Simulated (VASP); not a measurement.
## CsMgBiO3: single point with LDA

CsMgBiO3:

```
CELL_PARAMETERS angstrom
3.14636 1.80559 3.76513
-3.13119 1.80292 3.75376
0.00528 -3.63290 3.77119
ATOMIC_POSITIONS crystal
Cs 0.89854 0.89917 0.89893
Mg 0.30744 0.30761 0.30783
Bi 0.56647 0.56702 0.56637
O 0.49822 0.98426 0.49816
O 0.49680 0.49491 0.98171
O 0.98232 0.49681 0.49680
```

```json
{
 "Program": "VASP 6.6.1",
 "Task": "single point",
 "Functional": "LDA",
 "Potentials or basis": "VASP PAW LDA potentials, release 64 (Cs_sv, Mg, Bi_d, O)",
 "Cutoff": "520 eV",
 "k mesh": "6 × 6 × 6",
 "Occupations": "gaussian, width 0.05 eV",
 "Spin": "no spin polarisation"
}
```

- Pressure: 0.1 GPa
- Largest force: 0.110 eV/Å
- Band gap on the k mesh: 2.61 eV (least direct gap 2.69 eV)

Forces in eV/Å, atoms in the order of the input:
```
Cs   0.003  0.000  0.009
Mg  -0.001 -0.003  0.023
Bi   0.000  0.001 -0.110
O   -0.028  0.008  0.020
O   -0.007 -0.024  0.032
O    0.033  0.018  0.025
```

Stress tensor (GPa, compression positive):
```
 0.13 -0.02  0.00
-0.02  0.15 -0.01
 0.00 -0.01 -0.05
```

Levels at points of the mesh, in eV from the valence-band top:
| k point | band 18 | band 19 | band 20 | band 21 | band 22 | band 23 | band 24 | band 25 | band 26 | band 27 |
| --- | --- | --- | --- | --- | --- | --- | --- | --- | --- | --- |
| (0.00, 0.00, 0.00) | -2.09 | -1.96 | -1.53 | -1.52 | -1.09 | 2.87 | 4.65 | 4.65 | 5.83 | 5.83 |
| (0.50, 0.00, 0.00) | -2.02 | -2.01 | -1.59 | -1.43 | -1.13 | 3.09 | 4.43 | 5.07 | 5.50 | 5.94 |
| (0.00, 0.50, 0.00) | -2.02 | -2.01 | -1.58 | -1.44 | -1.11 | 3.08 | 4.44 | 5.05 | 5.46 | 5.96 |
| (0.50, 0.50, 0.00) | -2.04 | -1.88 | -1.59 | -1.33 | -0.50 | 3.00 | 3.64 | 4.22 | 5.29 | 6.28 |
| (0.00, 0.00, 0.50) | -2.02 | -2.01 | -1.59 | -1.43 | -1.14 | 3.09 | 4.42 | 5.07 | 5.52 | 5.92 |
| (0.50, 0.00, 0.50) | -2.04 | -1.87 | -1.59 | -1.34 | -0.53 | 2.98 | 3.66 | 4.26 | 5.34 | 6.26 |
| (0.00, 0.50, 0.50) | -2.04 | -1.87 | -1.59 | -1.33 | -0.51 | 2.99 | 3.65 | 4.22 | 5.31 | 6.27 |
| (0.50, 0.50, 0.50) | -1.80 | -1.51 | -1.51 | -1.01 | 0.00 | 2.69 | 2.70 | 2.86 | 3.97 | 7.64 |

Wall time 10 min on 1 thread of Intel Xeon 8259CL, with other jobs on the host, peak memory 0.51 GiB.

Caveat: spin-orbit coupling is left out, which moves the levels of the heavy elements. A k mesh can miss the band edges.
